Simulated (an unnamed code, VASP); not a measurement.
## One calculation of C, two programs

File INCAR:

```
  PREC = Accurate
  ENCUT = 600
  EDIFF = 1E-6
  ISMEAR = 0
  SIGMA = 0.1
  LREAL = False
  LASPH = True
  NELM = 100
  ALGO = Normal
  ISIF = 3
  LWAVE = False
  LCHARG = False
  GGA = PE
  IBRION = 2
  NSW = 90
  EDIFFG = -0.04
```

File KPOINTS:

```
Automatic mesh
0
Gamma
  8 8 6
```

File POSCAR:

```
C
1.0
    1.2234596300     -2.9201016100      0.0000000000
    1.2234596300      2.9201016100      0.0000000000
    0.0000000000      0.0000000000      3.4558927200
C
4
Direct
    0.5000000000      0.5000000000      0.7895990000
    0.5000000000      0.5000000000      0.2104010000
    0.3173019000      0.6826981000      0.5000000000
    0.6826981000      0.3173019000      0.5000000000
```

Input for the unnamed code:

```yaml
crystal:
  lattice:
    - [1.22345963, -2.92010161, 0.0]
    - [1.22345963, 2.92010161, 0.0]
    - [0.0, 0.0, 3.45589272]
  atoms:
    - { symbol: C, position: [0.5, 0.5, 0.789599] }
    - { symbol: C, position: [0.5, 0.5, 0.210401] }
    - { symbol: C, position: [0.3173019, 0.6826981, 0.5] }
    - { symbol: C, position: [0.6826981, 0.3173019, 0.5] }
basis:
  ecutwfc: 420
kpoints:
  mp_grid: { grid: [8, 8, 6] }
hamiltonian:
  xc: pbe
scf:
  occupations: { method: gaussian, width: 0.1 }
  lower_state_search: "off"
output:
  forces: true
  stress: true
  eigenvalues: true
relax:
  adjacent_minimum: "off"
  f_tol: 0.04
  max_steps: 70
  cell: { stress_tol: 0.4 }
```

Alike in both runs: task relaxation of cell and atoms; functional PBE; k mesh 8 × 8 × 6; occupations gaussian, width 0.1 eV; no spin polarisation.

|  | VASP | unnamed code |
| --- | --- | --- |
| version | VASP 6.6.1 | unnamed code |
| potentials or method | VASP PAW PBE potentials, release 64 (C), cutoff 600 eV | scalar-relativistic, plane waves, PAW |
| valence electrons in the cell | 16 | 16 |

```tsv
	VASP	unnamed code	unnamed code less VASP
gap on the k mesh at the Fermi level, each at its own relaxed structure (eV)	none	none	-
relaxed volume (Å³/atom)	7.10	7.10	-0.003
relaxed cell length with the largest relative difference (Å)	3.376	3.375	-0.0012
```

A gap of «none» marks a metal or a gap that the smearing closes.

Noted on VASP's run: the volume moved by over 15 %.

How long it took:

- unnamed code: 22 s of wall time on 1 thread of an Arm Neoverse V1, started by `dft run input.yaml --threads 1 --pin off --max-ram 2560MiB --backend cpu --events-out ev --progress --plain --runs-dir out`.

Each time is that of a single run on a host shared with other jobs, which can slow it. The unnamed code's time covers its whole relaxation, of 11 steps. The unnamed code was a development build.
